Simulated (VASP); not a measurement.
# Te (Fd-3m) in VASP: notebook

The runs below take Te through relaxation of cell and atoms, with PBE.

Program: VASP 6.6.1. These are calculated values, not measurements. Logs are shortened: lines on timing, memory, paths and dates and some standing lists are left out, and cuts for length are marked.

### 1 The cell of the first run

Symmetry: Fd-3m, No. 227, cubic system. The conventional cell has a = 6.470 Å, b = 6.470 Å, c = 6.470 Å, α = 90.00°, β = 90.00°, γ = 90.00°. Within 3.7 Å of Te (site symmetry -43m) lie 4 Te at 2.80 Å.

This isn't the form of Te at room conditions, which is trigonal, of chains.

### 2 Relaxation of cell and atoms, PBE, target pressure 5 GPa, at which the enthalpy is minimised

INCAR reads:

```
PREC     = Accurate       # precision mode
ENCUT    = 500            # plane-wave cutoff, eV
EDIFF    = 1E-7           # SCF threshold, eV
ISMEAR   = -1             # smearing method
SIGMA    = 0.02           # smearing width, eV
LREAL    = False          # projectors in reciprocal space
LASPH    = True           # aspherical terms in the spheres
NELM     = 120            # most SCF steps
ALGO     = Normal         # electronic algorithm
ISIF     = 3              # what is computed and relaxed
LWAVE    = False          # write WAVECAR
LCHARG   = False          # write CHGCAR
GGA      = PE             # functional
IBRION   = 2              # ionic algorithm
NSW      = 50             # ionic steps
EDIFFG   = -0.02          # ionic threshold
PSTRESS  = 50.0         
GGA_COMPAT= False        
NELMIN   = 4
```

KPOINTS reads:

```
regular mesh
0
Gamma
  6 6 6
```

POSCAR reads:

```
Te
1.0
    0.0000000000      3.2350000000      3.2350000000
    3.2350000000      0.0000000000      3.2350000000
    3.2350000000      3.2350000000      0.0000000000
Te
2
Direct
    0.0000000000      0.0000000000      0.0000000000
    0.2500000000      0.2500000000      0.2500000000
```

Potentials or basis: VASP PAW PBE potentials, release 64 (Te).

Run with:

```
cat potpaw_PBE.64/Te/POTCAR > POTCAR
mpirun -np 1 vasp_std > vasp.out
```

OUTCAR:

```text
PREC = Accurate
   ENCUT = 500
   EDIFF = 1E-7
   ISMEAR = -1
   LREAL = False
   LASPH = True
   NELM = 120
   ISIF = 3
   GGA = PE
   IBRION = 2
   NSW = 50
   EDIFFG = -0.02
   PSTRESS = 50.0
   NELMIN = 4

 ion  position               nearest neighbor table
   1  0.000  0.000  0.000-   2 2.80   2 2.80   2 2.80   2 2.80
   2  0.250  0.250  0.250-   1 2.80   1 2.80   1 2.80   1 2.80

  LATTYP: Found a face centered cubic cell.
 ALAT       =     6.4700000000

  Lattice vectors:

 A1 = (   0.0000000000,   3.2350000000,   3.2350000000)
 A2 = (   3.2350000000,   0.0000000000,   3.2350000000)
 A3 = (   3.2350000000,   3.2350000000,   0.0000000000)

Analysis of symmetry for initial positions (statically):
=====================================================================
 Subroutine PRICEL returns:
 Original cell was already a primitive cell.

 Routine SETGRP: Setting up the symmetry group for a
 face centered cubic supercell.

 Subroutine GETGRP returns: Found 48 space group operations
 (whereof 24 operations were pure point group operations)
 out of a pool of 48 trial point group operations.

The static configuration has the point symmetry T_d .
 The point group associated with its full space group is O_h .

Analysis of symmetry for dynamics (positions and initial velocities):
=====================================================================
 Subroutine PRICEL returns:
 Original cell was already a primitive cell.

 Routine SETGRP: Setting up the symmetry group for a
 face centered cubic supercell.

 Subroutine GETGRP returns: Found 48 space group operations
 (whereof 24 operations were pure point group operations)
 out of a pool of 48 trial point group operations.

The dynamic configuration has the point symmetry T_d .
 The point group associated with its full space group is O_h .

 Subroutine INISYM returns: Found 48 space group operations
 (whereof 24 operations are pure point group operations),
 and found     1 'primitive' translations

----------------------------------------------------------------------------------------

                                     Primitive cell

  volume of cell :      67.7100

  direct lattice vectors                    reciprocal lattice vectors
     0.000000000  3.235000000  3.235000000    -0.154559505  0.154559505  0.154559505
     3.235000000  0.000000000  3.235000000     0.154559505 -0.154559505  0.154559505
     3.235000000  3.235000000  0.000000000     0.154559505  0.154559505 -0.154559505

  length of vectors
     4.574980874  4.574980874  4.574980874     0.267704916  0.267704916  0.267704916

  position of ions in fractional coordinates (direct lattice)
     0.000000000  0.000000000  0.000000000
     0.250000000  0.250000000  0.250000000

  ion indices of the primitive-cell ions
[... 56 lines left out ...]
 SYSTEM =  unknown system
   PREC   = accura    normal or accurate (medium, high low for compatibility)
   ISTART =      0    job   : 0-new  1-cont  2-samecut
   ICHARG =      2    charge: 1-file 2-atom 10-const
   ISPIN  =      1    spin polarized calculation?
   LNONCOLLINEAR =      F non collinear calculations
   LSORBIT =      F    spin-orbit coupling
   LASPH  =      T    aspherical Exc in radial PAW
   ENCUT  =  500.0 eV  36.75 Ry    6.06 a.u.   8.34  8.34  8.34*2*pi/ulx,y,z
   NELM   =    120;   NELMIN=  4; NELMDL= -5     # of ELM steps
   EDIFF  = 0.1E-06   stopping-criterion for ELM
   LREAL  =      F    real-space projection
   EDIFFG = -.2E-01   stopping-criterion for IOM
   NSW    =     50    number of steps for IOM
   IBRION =      2    ionic relax: 0-MD 1-quasi-New 2-CG
   NFREE  =      1    steps in history (QN), initial steepest desc. (CG)
   ISIF   =      3    stress and relaxation
   ISYM   =      2    0-nonsym 1-usesym 2-fastsym
   POTIM  = 0.5000    time-step for ionic-motion
   TEBEG  =    0.0;   TEEND  =   0.0 temperature during run
   PSTRESS=   50.0 pullay stress
   NELECT =      12.0000    total number of electrons
   NUPDOWN=      -1.0000    fix difference up-down
   EMIN   =  10.00;   EMAX   =-10.00  energy-range for DOS
   EFERMI =   0.00;   METHOD = LEGACY
   ISMEAR =    -1;   SIGMA  =   0.02  broadening in eV -4-tet -1-fermi 0-gaus
   EFERMI_NEDOS =   21; number of points for ismear=-14 and -15
   IALGO  =     38    algorithm
   IMIX   =      4    mixing-type and parameters
     AMIX     =   0.40;   BMIX     =  1.00
     AMIX_MAG =   1.60;   BMIX_MAG =  1.00
  volume/ion in A,a.u.               =      33.86       228.46
  Fermi-wavevector in a.u.,A,eV,Ry     =   0.919569  1.737733 11.505182  0.845607
  Thomas-Fermi vector in A             =   2.044777
   LORBIT       =      0    0 simple, 1 ext, 2 COOP (PROOUT), +10 PAW based schemes
   GGA     = PE    functional components
   LHFCALC =     F    Hartree Fock is set to
   AEXX    =    0.0000 exact exchange contribution
   IVDW    =     0    specifies the selected vdW correction
   LEPSILON=     F    determine dielectric tensor
   LRPA    =     F    only Hartree local field effects (RPA)
 conjugate gradient relaxation of ions
 non-spin polarized calculation
  energy-cutoff  :      500.00
  volume of cell :       67.71
 maximum number of plane-waves:      1759
 NGX is ok and might be reduce to    36

--------------------------------------- Ionic step        1  -------------------------------------------

 number of electron      12.0000000 magnetization

 Free energy of the ion-electron system (eV)
  ---------------------------------------------------
  ext. energy  EPLUGINS =         0.00000000
  ---------------------------------------------------
  free energy    TOTEN  =        -4.50486227 eV

  energy without entropy =       -4.50173001  energy(sigma->0) =       -4.50329614

 E-fermi :   6.4845     XC(G=0):  -8.8877

 val. band max:        6.4535878312   @ k =   0.3333   0.0000   0.0000
 cond. band min:       6.4912025971   @ k =   0.1667   0.1667   0.0000
 fundamental gap:      0.0376147659
 Fermi energy:         6.4845288967

 k-point     1 :       0.0000    0.0000    0.0000
  band No.  band energies     occupation
      1      -8.4710      2.00000
      2      -1.0722      2.00000
      3       2.5960      2.00000
      4       2.5960      2.00000
      5       2.5960      2.00000
      6       5.4159      2.00000
      7       5.4159      2.00000
      8       5.4159      2.00000
      9       9.9314      0.00000
     10      12.2147      0.00000
[... 306 lines left out ...]
--------------------------------------- Ionic step        4  -------------------------------------------

 number of electron      12.0000001 magnetization

 Free energy of the ion-electron system (eV)
  ---------------------------------------------------
  ext. energy  EPLUGINS =         0.00000000
  ---------------------------------------------------
  free energy    TOTEN  =        -5.27681392 eV

  energy without entropy =       -5.27228646  energy(sigma->0) =       -5.27455019

 E-fermi :   4.6516     XC(G=0):  -8.1400

 val. band max:        4.6325578030   @ k =   0.1667   0.1667   0.0000
 cond. band min:       4.6568292216   @ k =   0.3333   0.0000   0.0000
 fundamental gap:      0.0242714186
 Fermi energy:         4.6515636527

 k-point     1 :       0.0000    0.0000    0.0000
  band No.  band energies     occupation
      1      -9.1364      2.00000
      2      -3.6491      2.00000
      3       1.2413      2.00000
      4       1.2413      2.00000
      5       1.2413      2.00000
      6       3.7841      2.00000
      7       3.7841      2.00000
      8       3.7841      2.00000
      9       8.2136      0.00000
     10      10.4639      0.00000
[... 226 lines left out ...]
  energy  without entropy=       -5.2722864638  energy(sigma->0) =       -5.27455019

  enthalpy is  TOTEN    =        -2.7696101938 eV   P V=        2.5072037215

 reached required accuracy - stopping structural energy minimisation
```

OSZICAR:

```text
N       E                     dE             d eps       ncg     rms          rms(c)
DAV:   1     0.431516101877E+02    0.43152E+02   -0.41615E+03   320   0.876E+02
DAV:   2    -0.224095595529E+01   -0.45393E+02   -0.43861E+02   442   0.134E+02
DAV:   3    -0.448316835811E+01   -0.22422E+01   -0.21751E+01   402   0.323E+01
[... 43 lines left out ...]
DAV:   2    -0.527691973331E+01    0.25227E-03   -0.28726E-04   320   0.114E-01    0.568E-02
DAV:   3    -0.527681475048E+01    0.10498E-03   -0.23515E-04   328   0.807E-02    0.696E-02
DAV:   4    -0.527681460693E+01    0.14355E-06   -0.56035E-06   388   0.164E-02    0.754E-02
DAV:   5    -0.527681390611E+01    0.70081E-06   -0.54000E-07   336   0.549E-03    0.142E-02
DAV:   6    -0.527681391521E+01   -0.90988E-08   -0.16406E-07   296   0.286E-03
   4 F= -.27696102E+01 E0= -.27673465E+01  d E =-.377810E+00
```

CONTCAR:

```text
Te
   1.00000000000000
    -0.0000000000000000    3.4247857046606867    3.4247857046606871
     3.4247857046606867   -0.0000000000000000    3.4247857046606871
     3.4247857046606867    3.4247857046606867   -0.0000000000000000
  Te
     2
Direct
     0.0000000000000000    0.0000000000000000    0.0000000000000000
     0.2500000000000000    0.2500000000000000    0.2500000000000000

  0.00000000E+00  0.00000000E+00  0.00000000E+00
  0.00000000E+00  0.00000000E+00  0.00000000E+00
```

It took 42 s on 1 thread of Intel Xeon (Emerald Rapids), shared host; peak memory 0.21 GiB.

What came out:

* Free energy: -5.2768 eV
* Relaxed volume: 40.17 Å³/atom
* Relaxed cell: a = 4.843 Å, b = 4.843 Å, c = 4.843 Å, α = 60.00°, β = 60.00°, γ = 60.00°
* Space group after relaxing (to 0.1 Å): Fd-3m (No. 227)
* Energy change on relaxing (the run minimises the enthalpy): -386.0 meV/atom
* Ionic steps: 4
* Pressure after relaxing: 5.0 GPa
* Band gap on the k mesh: zero (bands 6 and 7 overlap by 1.07 eV)

Step by step:
| step | energy change (eV) | largest force (eV/Å) | pressure (GPa) | volume (Å³) |
| --- | --- | --- | --- | --- |
| 1 | 0.0000 | 0.0000 | 16.16 | 67.71 |
| 2 | -0.9454 | 0.0000 | -0.28 | 93.56 |
| 3 | -0.7803 | 0.0000 | 4.82 | 80.61 |
| 4 | -0.7720 | 0.0000 | 4.96 | 80.34 |

Final structure:
```
Te
1.0
     0.00000    3.42479    3.42479
     3.42479    0.00000    3.42479
     3.42479    3.42479    0.00000
Te
2
Direct
  0.00000 0.00000 0.00000
  0.25000 0.25000 0.25000
```

Levels at points of the mesh, in eV from the Fermi level:
| k point | band 2 | band 3 | band 4 | band 5 | band 6 | band 7 | band 8 | band 9 | band 10 |
| --- | --- | --- | --- | --- | --- | --- | --- | --- | --- |
| (0.00, 0.00, 0.00) | -8.30 | -3.41 | -3.41 | -3.41 | -0.87 | -0.87 | -0.87 | 3.56 | 5.81 |
| (0.50, 0.00, 0.00) | -10.51 | -4.11 | -4.11 | -3.81 | 0.20 | 0.20 | 2.09 | 5.36 | 5.64 |
| (0.50, 0.50, 0.00) | -11.76 | -4.86 | -4.86 | -1.81 | -1.81 | 2.37 | 2.37 | 5.23 | 5.23 |

Caveat: the cell is relaxed towards a set pressure, so the run minimises the enthalpy, not the energy; the volume moved by over 15 % at a fixed basis, so the end points are rough; spin-orbit coupling is left out, which moves the levels of the heavy elements.

(Part 1 of 2 ends here.)

The gap in the log of VASP goes by the Fermi energy; the results here count the filled bands.